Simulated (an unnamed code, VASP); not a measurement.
Two plane-wave programs on Cr

```
Cr
1.0
     2.95936    0.00000    0.00000
     0.00000    2.95936    0.00000
     0.00000    0.00000    2.95936
Cr
2
Direct
  0.00000 0.00000 0.00000
  0.50000 0.50000 0.50000
```

Alike in both runs: task single point; functional r2SCAN; k mesh 16 × 16 × 16; occupations gaussian, width 0.05 eV; collinear spin.

|  | VASP | unnamed code |
| --- | --- | --- |
| version | VASP 6.6.1 | unnamed code |
| potentials or method | VASP PAW PBE potentials, release 64 (Cr_pv) | scalar-relativistic, plane waves, PAW |
| plane-wave cutoff (eV) | 520 | 500 |
| valence electrons in the cell | 24 | 28 |

|  | VASP | unnamed code | unnamed code less VASP |
| --- | --- | --- | --- |
| gap on the k mesh at the Fermi level (eV) | none | none | - |
| pressure (GPa) | 0.5 | 0.0 | -0.46 |
| net moment per atom (μB) | 0.00 | 0.00 | 0.000 |
| size of the moment on the site where the two differ most (μB) | 2.68 | 2.50 | -0.177 |

VASP's potentials were made for PBE, not for r2SCAN. Site moments also hang on the region over which each program counts them. A gap of «none» marks a metal or a gap that the smearing closes. The functional is the same, so the differences come from potentials, cutoffs and numerics. VASP's potentials hold 24 valence electrons a cell and the unnamed code's 28, so a difference there can come from the potentials and not from the codes. The unnamed code's warnings: stability check not made.

How long it took:

|  | VASP | unnamed code |
| --- | --- | --- |
| wall time | not given | 139 s |
| run on | 1 core | 1 thread |
| processor | Intel Xeon 6975P-C (Granite Rapids) | Arm Neoverse N1 |
| launch command | `mpirun -np 1 vasp_std > vasp.out` | `dft run input.yaml --threads 1 --pin off --max-ram 2560MiB --backend cpu --events-out ev --progress --plain --runs-dir out` |

Each time is that of a single run on a shared host, so it is rough. A time includes anything else that the run computed. The unnamed code was a development build.
